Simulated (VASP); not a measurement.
Set up this calculation in VASP 6.6.1, as the native input.

- Task: single point
- Functional: PBEsol
- Potentials or basis: VASP PAW PBE potentials, release 64 (Pt, C)
- Cutoff: 520 eV
- k mesh: 10 × 7 × 1
- Occupations: gaussian, width 0.1 eV
- Spin: collinear spin
- Starting moments: [0.0, 0.0, 0.0, 0.0, 2.0] μB
- Dipole correction: yes
- Further INCAR settings: ALGO = Normal; EDIFF = 1e-06; NBANDS = 34; NELMDL = -8

The structure of Pt4C lies in POSCAR:

```
Pt4C
1.0
    2.7704032196      0.0000000000      0.0000000000
    0.0000000000      3.9179418064      0.0000000000
    0.0000000000      0.0000000000     21.0969749094
Pt C
4 1
Direct
    0.5000000000      0.5000000000      0.1896006426
    0.0000000000      0.0000000000      0.2552594214
    0.5000000000      0.5000000000      0.3256256435
    0.0000000000      0.0000000000      0.3837979115
    0.0000000000      0.3333333333      0.4691182007
```

These files were run (other wordings do the same):

INCAR

```
SYSTEM = Pt4C
  PREC = Accurate
  ENCUT = 520
  EDIFF = 1E-6
  ISMEAR = 0
  SIGMA = 0.1
  LREAL = .False.
  LASPH = .True.
  NELM = 200
  ALGO = Normal
  ISIF = 2
  LWAVE = .False.
  LCHARG = .False.
  ISPIN = 2
  MAGMOM = 0 0 0 0 2
  LORBIT = 11
  LMAXMIX = 4
  LDIPOL = .True.
  IDIPOL = 3
  DIPOL = 0.5 0.5 0.325
  GGA = PS
  NBANDS = 34
  GGA_COMPAT = .False.
  NELMDL = -8
```

KPOINTS

```
regular mesh
0
Gamma
  10 7 1
  0 0 0
```

Potentials or basis: VASP PAW PBE potentials, release 64 (Pt, C).

Run with:

```console
$ cat potpaw_PBE.64/Pt/POTCAR potpaw_PBE.64/C/POTCAR > POTCAR
$ mpirun -np 1 vasp_std > vasp.out
```

Results of the run:

The largest force is 4.245 eV/Å, the band gap on the k mesh is zero (filled and empty bands overlap) and the net moment is 0.00 μB per cell. The valence electrons inside the program's atomic spheres are Pt 9.00, 9.17, 9.23, 9.18; C 1.96.

Caveat: the PAW data sets were made with another functional, which shifts forces and pressure a little; spin-orbit coupling is left out, which moves the levels of the heavy elements.

Run time: 14 min on 1 thread of Oxide Virtual Turin-like Processor (shared host), peak memory 0.55 GiB.
